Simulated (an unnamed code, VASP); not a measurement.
**Ca in VASP and in the unnamed code**

The input INCAR:

```
SYSTEM = Ca
PREC = Accurate ; ENCUT = 520
EDIFF = 1E-6 ; ISMEAR = 1
SIGMA = 0.03 ; LREAL = .False.
LASPH = .True. ; NELM = 100
ALGO = Normal ; ISIF = 2
LWAVE = .False. ; LCHARG = .False.
GGA = CA ; NBANDS = 11
```

The input KPOINTS:

```
Automatic mesh
0
Gamma
  10 10 10
  0 0 0
```

Contents of POSCAR:

```
Ca
1.0
    0.0000000000      2.6714532750      2.6714532750
    2.6714532750      0.0000000000      2.6714532750
    2.6714532750      2.6714532750      0.0000000000
Ca
1
Direct
    0.0000000000      0.0000000000      0.0000000000
```

Input for the unnamed code:

```yaml
crystal:
  lattice:
    - [0.0, 2.671453275, 2.671453275]
    - [2.671453275, 0.0, 2.671453275]
    - [2.671453275, 2.671453275, 0.0]
  atoms:
    - { symbol: Ca, position: [0.0, 0.0, 0.0] }
hamiltonian:
  xc: lda
  pseudopotentials:
    kind: paw
    paw:
      Ca: "pseudopotentials/Ca.paw"
basis:
  ecutwfc: 420
  fft_grid_basis: typed
kpoints:
  mp_grid: { grid: [10, 10, 10], shift: [0, 0, 0] }
magnetization:
  spin_polarized: false
scf:
  occupations: { method: methfessel_paxton, width: 0.03 }
  lower_state_search: "off"
output:
  stress: true
```

Alike in both runs: task single point; functional LDA; k mesh 10 × 10 × 10; occupations methfessel-paxton of order 1, width 0.03 eV; no spin polarisation.

|  | VASP | unnamed code |
| --- | --- | --- |
| version | VASP 6.6.1 | unnamed code |
| potentials or method | VASP PAW LDA potentials, release 64 (Ca_sv), cutoff 520 eV | plane waves (420 eV) with PAW, scalar-relativistic |
| valence electrons in the cell | 10 | 10 |

```csv
,VASP,unnamed code,unnamed code less VASP
pressure (GPa),-0.1,-0.1,0.00
```

LDA's correlation is that of Perdew and Zunger in VASP and of Perdew and Wang (1992) in the unnamed code.

Run times:

|  | VASP | unnamed code |
| --- | --- | --- |
| wall time | not given | 0.32 s |
| run on | 1 core | 2 threads |
| processor | AMD EPYC 9R45 (Zen 5) | Intel Xeon 6975P-C (Granite Rapids) |
| launch command | `mpirun -np 1 vasp_std > vasp.out` | `dft run input.yaml --threads 2 --pin off --max-ram 5120MiB --backend cpu --events-out ev --progress --plain --runs-dir out` |

Each time is that of a single run on a shared host, so it is rough. A time includes anything else that the run computed. The unnamed code was a development build. These times show the scale of the cost.
